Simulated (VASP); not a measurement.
Write the native input for VASP 6.6.1 that does the following.

```yaml
Task: single point
Functional: LDA
Potentials_or_basis: VASP PAW LDA potentials, release 64 (In_d, P)
Cutoff: 500 eV
k_mesh: 10 × 10 × 10
Occupations: gaussian, width 0.01 eV
Spin: no spin polarisation
Dipole_correction: no
Further_INCAR_settings: ALGO = Normal; EDIFF = 1e-06; NBANDS = 16
```

The structure of InP lies in POSCAR:

```
InP
1.0
    0.0000000000      2.7933714278      2.7933714278
    2.7933714278      0.0000000000      2.7933714278
    2.7933714278      2.7933714278      0.0000000000
In P
1 1
Direct
    0.0000000000      0.0000000000      0.0000000000
    0.7500000000      0.7500000000      0.7500000000
```

One way to write it, as run:

INCAR

```
ALGO = Normal ; EDIFF = 1E-6
ENCUT = 500 ; GGA = CA
GGA_COMPAT = F ; ISIF = 2
ISMEAR = 0 ; LASPH = T
LCHARG = F ; LREAL = F
LWAVE = F ; NBANDS = 16
NELM = 120 ; PREC = Accurate
SIGMA = 0.01
```

KPOINTS

```
k-points
0
Gamma
  10 10 10
```

Potentials or basis: VASP PAW LDA potentials, release 64 (In_d, P).

Launch:

```console
$ cat potpaw_LDA.64/In_d/POTCAR potpaw_LDA.64/P/POTCAR > POTCAR
$ mpirun -np 1 vasp_std > vasp.out
```

Results of the run:

The pressure is 12.0 GPa and the band gap on the k mesh is 1.27 eV.

Caveat: the cell stands under pressure; spin-orbit coupling is left out, which moves the levels of the heavy elements.

Wall time 48 s on 1 thread of Intel Xeon 8481C (shared host), peak memory 0.16 GiB.
